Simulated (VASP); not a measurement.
# SiC (P1) in VASP: a series of runs

SiC is run at these levels: PBE; tasks: single point.

Everything below comes from runs of VASP 6.6.1. Logs are shortened: lines on timing, memory, paths and dates and some standing lists are left out, and cuts for length are marked.

### 1 The cell of the first run

The typed cell holds 8 atoms: a = 4.348 Å, b = 4.348 Å, c = 4.348 Å, α = 90.00°, β = 90.00°, γ = 90.00°.

### 2 Single point, PBE (atoms moved at random)

The input, INCAR:

```
ALGO     = Normal         # electronic algorithm
EDIFF    = 1E-6           # SCF threshold, eV
ENCUT    = 520            # plane-wave cutoff, eV
GGA      = PE             # functional
ISIF     = 2              # what is computed and relaxed
ISMEAR   = 0              # smearing method
LASPH    = T              # aspherical terms in the spheres
LCHARG   = F              # write CHGCAR
LREAL    = F              # projectors in reciprocal space
LWAVE    = F              # write WAVECAR
NBANDS   = 26             # bands
NELM     = 100            # most SCF steps
PREC     = Accurate       # precision mode
SIGMA    = 0.05           # smearing width, eV
```

The input, KPOINTS:

```
k-points
0
Gamma
  6 6 6
```

The input, POSCAR:

```
SiC
1.0
    4.3480000000      0.0000000000      0.0000000000
    0.0000000000     -4.3480000000      0.0000000000
    0.0000000000      0.0000000000     -4.3480000000
Si C
4 4
Direct
   -0.0152032548      0.5029848938      0.4831376418
    0.5708557568      0.0122645092      0.4687602247
    0.5381369283      0.4977946780     -0.0228804140
   -0.0101364141     -0.0559910819      0.0115342095
    0.7204706269      0.7476150081      0.7592231143
    0.2765047085      0.2804187393      0.7354729198
    0.1582916712      0.7705131776      0.2579526400
    0.7610799771      0.2444000760      0.3067996639
```

Potentials or basis: VASP PAW PBE potentials, release 64 (Si, C).

Run with:

```
$ cat potpaw_PBE.64/Si/POTCAR potpaw_PBE.64/C/POTCAR > POTCAR
$ mpirun -np 1 vasp_std > vasp.out
```

OUTCAR:

```text
EDIFF = 1E-6
   ENCUT = 520
   GGA = PE
   ISIF = 2
   ISMEAR = 0
   LASPH = T
   LREAL = F
   NELM = 100
   PREC = Accurate

 ion  position               nearest neighbor table
   1  0.985  0.503  0.483-   8 1.67   7 1.70   6 1.94   5 1.97   2 2.79   4 2.81   2 2.85   3 2.90
                             3 2.93   4 2.99
   2  0.571  0.012  0.469-   8 1.48   5 1.83   6 2.08   7 2.27   4 2.71   1 2.79   1 2.85   4 3.00
                             3 3.01   3 3.06   3 3.10   3 3.15
   3  0.538  0.498  0.977-   5 1.64   6 1.81   8 2.05   7 2.37   4 2.76   1 2.90   1 2.93   2 3.01
                             2 3.06   4 3.08   2 3.10   4 3.11   2 3.15
   4  0.990  0.944  0.012-   7 1.50   5 1.82   8 2.08   6 2.27   2 2.71   3 2.76   1 2.81   1 2.99
                             2 3.00   3 3.08   3 3.11
   5  0.720  0.748  0.759-   3 1.64   4 1.82   2 1.83   1 1.97
   6  0.277  0.280  0.735-   3 1.81   1 1.94   2 2.08   4 2.27
   7  0.158  0.771  0.258-   4 1.50   1 1.70   2 2.27   3 2.37
   8  0.761  0.244  0.307-   2 1.48   1 1.67   3 2.05   4 2.08

  LATTYP: Found a simple cubic cell.
 ALAT       =     4.3480000000

  Lattice vectors:

 A1 = (   4.3480000000,   0.0000000000,   0.0000000000)
 A2 = (   0.0000000000,  -4.3480000000,   0.0000000000)
 A3 = (   0.0000000000,   0.0000000000,  -4.3480000000)

Analysis of symmetry for initial positions (statically):
=====================================================================
 Subroutine PRICEL returns:
 Original cell was already a primitive cell.

 Routine SETGRP: Setting up the symmetry group for a
 simple cubic supercell.

 Subroutine GETGRP returns: Found  1 space group operations
 (whereof  1 operations were pure point group operations)
 out of a pool of 48 trial point group operations.

The static configuration has the point symmetry C_1 .

Analysis of symmetry for dynamics (positions and initial velocities):
=====================================================================
 Subroutine PRICEL returns:
 Original cell was already a primitive cell.

 Routine SETGRP: Setting up the symmetry group for a
 simple cubic supercell.

 Subroutine GETGRP returns: Found  1 space group operations
 (whereof  1 operations were pure point group operations)
 out of a pool of 48 trial point group operations.

The dynamic configuration has the point symmetry C_1 .

 Subroutine INISYM returns: Found  1 space group operations
 (whereof  1 operations are pure point group operations),
 and found     1 'primitive' translations

----------------------------------------------------------------------------------------

                                     Primitive cell

  volume of cell :      82.1994

  direct lattice vectors                    reciprocal lattice vectors
     4.348000000  0.000000000  0.000000000     0.229990800  0.000000000  0.000000000
     0.000000000 -4.348000000  0.000000000     0.000000000 -0.229990800  0.000000000
     0.000000000  0.000000000 -4.348000000     0.000000000  0.000000000 -0.229990800

  length of vectors
     4.348000000  4.348000000  4.348000000     0.229990800  0.229990800  0.229990800

  position of ions in fractional coordinates (direct lattice)
     0.984796745  0.502984894  0.483137642
     0.570855757  0.012264509  0.468760225
     0.538136928  0.497794678  0.977119586
     0.989863586  0.944008918  0.011534209
     0.720470627  0.747615008  0.759223114
     0.276504708  0.280418739  0.735472920
     0.158291671  0.770513178  0.257952640
     0.761079977  0.244400076  0.306799664

  ion indices of the primitive-cell ions
   primitive index   ion index
                 1           1
                 2           2
                 3           3
                 4           4
                 5           5
                 6           6
                 7           7
                 8           8

----------------------------------------------------------------------------------------

 KPOINTS: k-points

Automatic generation of k-mesh.
 Grid dimensions read from file:
 generate k-points for:    6    6    6

 Generating k-lattice:

  Cartesian coordinates                     Fractional coordinates (reciprocal lattice)
     0.038331800  0.000000000  0.000000000     0.166666667  0.000000000  0.000000000
     0.000000000 -0.038331800  0.000000000     0.000000000  0.166666667  0.000000000
     0.000000000  0.000000000 -0.038331800     0.000000000  0.000000000  0.166666667

  Length of vectors
     0.038331800  0.038331800  0.038331800

  Shift w.r.t. Gamma in fractional coordinates (k-lattice)
     0.000000000  0.000000000  0.000000000

 Subroutine IBZKPT returns following result:
 ===========================================

 Found    112 irreducible k-points:

 Following reciprocal coordinates:
            Coordinates               Weight
  0.000000  0.000000  0.000000      1.000000
  0.166667  0.000000  0.000000      2.000000
  0.000000  0.166667  0.000000      2.000000
  0.000000  0.000000  0.166667      2.000000
  0.333333  0.000000  0.000000      2.000000
  0.000000  0.333333  0.000000      2.000000
[... 16 lines left out ...]
  0.000000 -0.333333  0.166667      2.000000
 -0.166667  0.000000  0.333333      2.000000
 [... further k-points ...]
   k-points           NKPTS =    112   k-points in BZ     NKDIM =    112   number of bands    NBANDS=     26
   number of dos      NEDOS =    301   number of ions     NIONS =      8
   total plane-waves  NPLWV =  32768
   dimension x,y,z NGX =    32 NGY =   32 NGZ =   32
   dimension x,y,z NGXF=    64 NGYF=   64 NGZF=   64
   ions per type =               4   4
   NGX,Y,Z   is equivalent  to a cutoff of  12.24, 12.24, 12.24 a.u.
   NGXF,Y,Z  is equivalent  to a cutoff of  24.47, 24.47, 24.47 a.u.
 SYSTEM =  unknown system
   PREC   = accura    normal or accurate (medium, high low for compatibility)
   ISTART =      0    job   : 0-new  1-cont  2-samecut
   ICHARG =      2    charge: 1-file 2-atom 10-const
   ISPIN  =      1    spin polarized calculation?
   LNONCOLLINEAR =      F non collinear calculations
   LSORBIT =      F    spin-orbit coupling
   LASPH  =      T    aspherical Exc in radial PAW
   ENCUT  =  520.0 eV  38.22 Ry    6.18 a.u.   8.08  8.08  8.08*2*pi/ulx,y,z
   NELM   =    100;   NELMIN=  2; NELMDL= -5     # of ELM steps
   EDIFF  = 0.1E-05   stopping-criterion for ELM
   LREAL  =      F    real-space projection
   EDIFFG = 0.1E-04   stopping-criterion for IOM
   NSW    =      0    number of steps for IOM
   IBRION =     -1    ionic relax: 0-MD 1-quasi-New 2-CG
   NFREE  =      0    steps in history (QN), initial steepest desc. (CG)
   ISIF   =      2    stress and relaxation
   ISYM   =      2    0-nonsym 1-usesym 2-fastsym
   POTIM  = 0.5000    time-step for ionic-motion
   TEBEG  =    0.0;   TEEND  =   0.0 temperature during run
   PSTRESS=    0.0 pullay stress
   NELECT =      32.0000    total number of electrons
   NUPDOWN=      -1.0000    fix difference up-down
   EMIN   =  10.00;   EMAX   =-10.00  energy-range for DOS
   EFERMI =   0.00;   METHOD = LEGACY
   ISMEAR =     0;   SIGMA  =   0.05  broadening in eV -4-tet -1-fermi 0-gaus
   EFERMI_NEDOS =   21; number of points for ismear=-14 and -15
   IALGO  =     38    algorithm
   IMIX   =      4    mixing-type and parameters
     AMIX     =   0.40;   BMIX     =  1.00
     AMIX_MAG =   1.60;   BMIX_MAG =  1.00
  volume/ion in A,a.u.               =      10.27        69.34
  Fermi-wavevector in a.u.,A,eV,Ry     =   1.195369  2.258920 19.441458  1.428907
  Thomas-Fermi vector in A             =   2.331336
   LORBIT       =      0    0 simple, 1 ext, 2 COOP (PROOUT), +10 PAW based schemes
   GGA     = PE    functional components
   LHFCALC =     F    Hartree Fock is set to
   AEXX    =    0.0000 exact exchange contribution
   IVDW    =     0    specifies the selected vdW correction
   LEPSILON=     F    determine dielectric tensor
   LRPA    =     F    only Hartree local field effects (RPA)
 non-spin polarized calculation
 Gauss-broadening in eV      SIGMA  =   0.05
  energy-cutoff  :      520.00
  volume of cell :       82.20
 maximum number of plane-waves:      2272
   NGX = 17   NGY = 17   NGZ = 17

 number of electron      31.9999999 magnetization

 Free energy of the ion-electron system (eV)
  ---------------------------------------------------
  ext. energy  EPLUGINS =         0.00000000
  ---------------------------------------------------
  free energy    TOTEN  =       -51.10720306 eV

  energy without entropy =      -51.10648622  energy(sigma->0) =      -51.10684464

 E-fermi :   8.8528     XC(G=0): -11.3482

 val. band max:        8.8261990443   @ k =   0.0000   0.0000   0.1667
 cond. band min:       8.8634785233   @ k =   0.0000  -0.3333   0.3333
 fundamental gap:      0.0372794790
 Fermi energy:         8.8527830340

 k-point     1 :       0.0000    0.0000    0.0000
  band No.  band energies     occupation
      1      -7.8530      2.00000
      2      -3.6144      2.00000
      3      -2.9701      2.00000
      4      -1.7869      2.00000
      5      -0.1966      2.00000
      6       0.0509      2.00000
[... 18 lines left out ...]
     25      15.7360      0.00000
     26      16.0227      0.00000

 k-point     2 :       0.1667    0.0000    0.0000
  band No.  band energies     occupation
      1      -7.7135      2.00000
      2      -3.6257      2.00000
      3      -3.4667      2.00000
      4      -1.7903      2.00000
      5      -0.0809      2.00000
      6       0.2145      2.00000
[... 18 lines left out ...]
     25      16.0893      0.00000
     26      16.2800      0.00000

 k-point     3 :       0.0000    0.1667    0.0000
  band No.  band energies     occupation
      1      -7.6801      2.00000
      2      -4.1235      2.00000
      3      -2.9761      2.00000
      4      -1.8520      2.00000
      5      -0.0556      2.00000
      6       0.4946      2.00000
[... 18 lines left out ...]
     25      16.0119      0.00000
     26      16.6186      0.00000

 k-point     4 :       0.0000    0.0000    0.1667
  band No.  band energies     occupation
      1      -7.6820      2.00000
      2      -4.1277      2.00000
      3      -2.9595      2.00000
      4      -1.8021      2.00000
      5      -0.1047      2.00000
      6       0.3532      2.00000
[... 18 lines left out ...]
     25      16.0193      0.00000
     26      16.5313      0.00000
[... 496 lines left out ...]
      1      -7.0181      2.00000
      2      -5.1410      2.00000
      3      -3.2292      2.00000
      4      -2.0356      2.00000
      5       0.3154      2.00000
      6       0.9588      2.00000
[... 18 lines left out ...]
     25      16.2179      0.00000
     26      16.9349      0.00000

 k-point    23 :       0.0000   -0.3333    0.1667
  band No.  band energies     occupation
      1      -7.0109      2.00000
      2      -5.1116      2.00000
      3      -3.3897      2.00000
      4      -1.9676      2.00000
      5       0.1892      2.00000
      6       1.7320      2.00000
[... 18 lines left out ...]
     25      16.6081      0.00000
     26      17.2040      0.00000

 k-point    24 :      -0.1667    0.0000    0.3333
  band No.  band energies     occupation
      1      -7.0525      2.00000
      2      -5.1199      2.00000
      3      -3.1336      2.00000
      4      -1.9965      2.00000
      5       0.4070      2.00000
      6       0.6749      2.00000
[... 18 lines left out ...]
     25      16.2218      0.00000
     26      16.9383      0.00000

 [... further k-points ...]

------------------------ aborting loop because EDIFF is reached ----------------------------------------

  FORCE on cell =-STRESS in cart. coord.  units (eV):
  Direction    XX          YY          ZZ          XY          YZ          ZX
  --------------------------------------------------------------------------------------
  -------------------------------------------------------------------------------------
  Total       14.3751827     24.1034792     19.4208223    -10.5350293    -14.9580590      0.6813738
  in kB      280.1917545    469.8094105    378.5380943   -205.3419690   -291.5528007     13.2808960
  external PRESSURE =     376.1797531 kB  Pullay stress =       0.0000000 kB

 VOLUME and BASIS-vectors are now :
 -----------------------------------------------------------------------------
  energy-cutoff  :      520.00
  volume of cell :       82.20
      direct lattice vectors                 reciprocal lattice vectors
     4.348000000  0.000000000  0.000000000     0.229990800  0.000000000  0.000000000
     0.000000000 -4.348000000  0.000000000     0.000000000 -0.229990800  0.000000000
     0.000000000  0.000000000 -4.348000000     0.000000000  0.000000000 -0.229990800

 POSITION                                       TOTAL-FORCE (eV/Angst)
 -----------------------------------------------------------------------------------
      4.28190     -2.18698     -2.10068         3.360117     -0.010803     -4.994275
      2.48208     -0.05333     -2.03817       -13.383652      8.357417     -8.524051
      2.33982     -2.16441     -4.24852        -5.075166      3.589397     -4.080897
      4.30393     -4.10455     -0.05015        -3.387180    -10.047334      9.102485
      3.13261     -3.25063     -3.30110         3.528197     -2.337677      2.901465
      1.20224     -1.21926     -3.19784        -1.184282      2.587107     -0.237992
      0.68825     -3.35019     -1.12158        11.362467      5.107368     -6.541012
      3.30918     -1.06265     -1.33396         4.779499     -7.245476     12.374277
 -----------------------------------------------------------------------------------
    total drift:                                0.000172     -0.000108     -0.000065

  FREE ENERGIE OF THE ION-ELECTRON SYSTEM (eV)
  ---------------------------------------------------
  free  energy   TOTEN  =       -51.1072030552 eV

  energy  without entropy=      -51.1064862208  energy(sigma->0) =      -51.10684464
```

Wall time 86 s (1 thread of Intel Xeon 6975P-C (Granite Rapids), shared host); peak memory 0.3 GiB.

Results:

| Item | Value |
| --- | --- |
| Free energy | -51.1072 eV |
| Pressure | 37.6 GPa |
| Largest force | 17.934 eV/Å |
| Band gap on the k mesh | zero (bands 16 and 17 overlap by 0.14 eV) |

Forces in eV/Å, atoms in the order of the input:
```
Si    3.360  -0.011  -4.994
Si  -13.384   8.357  -8.524
Si   -5.075   3.589  -4.081
Si   -3.387 -10.047   9.102
C     3.528  -2.338   2.901
C    -1.184   2.587  -0.238
C    11.362   5.107  -6.541
C     4.779  -7.245  12.374
```

Caveat: the cell differs from its parent crystal (atoms moved at random); the stress differs along the axes, from 28 to 47 GPa; semilocal functionals underestimate gaps, and a narrow one can read as zero; forces of over 1 eV/Å act on the atoms, so gaps and moduli don't describe the material at rest.

### 3 Single point, PBE (atoms moved at random and the cell strained at random)

The input, INCAR:

```
SYSTEM = SiC
PREC = Accurate ; ENCUT = 520
EDIFF = 1E-6 ; ISMEAR = 0
SIGMA = 0.05 ; LREAL = .False.
LASPH = .True. ; NELM = 80
ALGO = Normal ; ISIF = 2
LWAVE = .False. ; LCHARG = .False.
GGA = PE ; NBANDS = 26
```

The input, KPOINTS:

```
Automatic mesh
0
Gamma
  6 6 6
  0 0 0
```

The input, POSCAR:

```
SiC
1.0
    4.3999029520     -0.0693034002     -0.4086253902
    0.0693034002     -4.6420121251     -0.2345213541
    0.4086253902     -0.2345213541     -4.4415317810
Si C
4 4
Direct
    0.0164877235      0.5101695150      0.5063526830
    0.4997914540     -0.0138170188      0.4926505943
    0.4870456970      0.5157287541      0.0050825362
    0.0133185908     -0.0140893663      0.0015429114
    0.7458764408      0.7356676176      0.7432198812
    0.2339506470      0.2560103379      0.7479499789
    0.2267509190      0.7633679024      0.2311588115
    0.7767785279      0.2469622582      0.2720426035
```

Potentials or basis: VASP PAW PBE potentials, release 64 (Si, C).

Run with:

```
$ cat potpaw_PBE.64/Si/POTCAR potpaw_PBE.64/C/POTCAR > POTCAR
$ mpirun -np 1 vasp_std > vasp.out
```

Wall time 2.2 min (1 thread of Intel Xeon 6975P-C (Granite Rapids), shared host); peak memory 0.33 GiB.

The run converged. Its results:

| Quantity | Value |
| --- | --- |
| Free energy | -56.1010 eV |
| Pressure | -0.4 GPa |
| Largest force | 3.840 eV/Å |
| Band gap on the k mesh | zero (bands 16 and 17 overlap by 0.13 eV) |

Forces in eV/Å, atoms in the order of the input:
```
Si  -1.911  2.557 -0.394
Si   0.162 -1.553 -0.894
Si   0.619  3.038 -0.736
Si  -2.913 -2.461  0.447
C    0.451 -1.844  0.377
C    1.755  0.027  0.985
C    3.054  0.690 -1.180
C   -1.216 -0.454  1.396
```

Stress tensor (GPa, compression positive):
```
  4.62   3.63  37.81
  3.63 -12.15 -22.23
 37.81 -22.23   6.46
```

Levels at points of the mesh, in eV from the Fermi level:
```tsv
k point	band 13	band 14	band 15	band 16	band 17	band 18	band 19	band 20
(0.00, 0.00, 0.00)	-2.29	-1.52	-1.03	-0.48	-0.15	0.22	1.14	1.67
(0.50, 0.00, 0.00)	-3.63	-3.00	-2.87	-1.62	2.66	2.88	3.62	4.05
(0.00, 0.50, 0.00)	-3.94	-2.90	-1.83	-0.52	1.71	2.53	3.12	4.15
(0.50, 0.50, 0.00)	-2.39	-2.09	-1.95	-1.65	3.18	3.42	3.84	3.93
(0.00, 0.00, 0.50)	-3.04	-2.70	-2.59	-2.39	2.68	3.09	3.26	3.67
(0.50, 0.00, 0.50)	-2.47	-1.67	-1.41	-0.16	3.16	3.61	4.51	5.32
(0.00, 0.50, 0.50)	-2.81	-2.36	-2.06	-1.22	3.07	3.28	3.94	4.43
(0.50, 0.50, 0.50)	-1.69	-1.53	-1.01	-0.08	1.97	2.41	2.80	4.26
```

Caveat: the cell differs from its parent crystal (atoms moved at random and the cell strained at random); the stress differs along the axes, from -12 to 6 GPa; semilocal functionals underestimate gaps, and a narrow one can read as zero; forces of over 1 eV/Å act on the atoms, so gaps and moduli don't describe the material at rest.

(Continued in part 2 of 2.)

The gap in the log of VASP goes by the Fermi energy; the results here count the filled bands.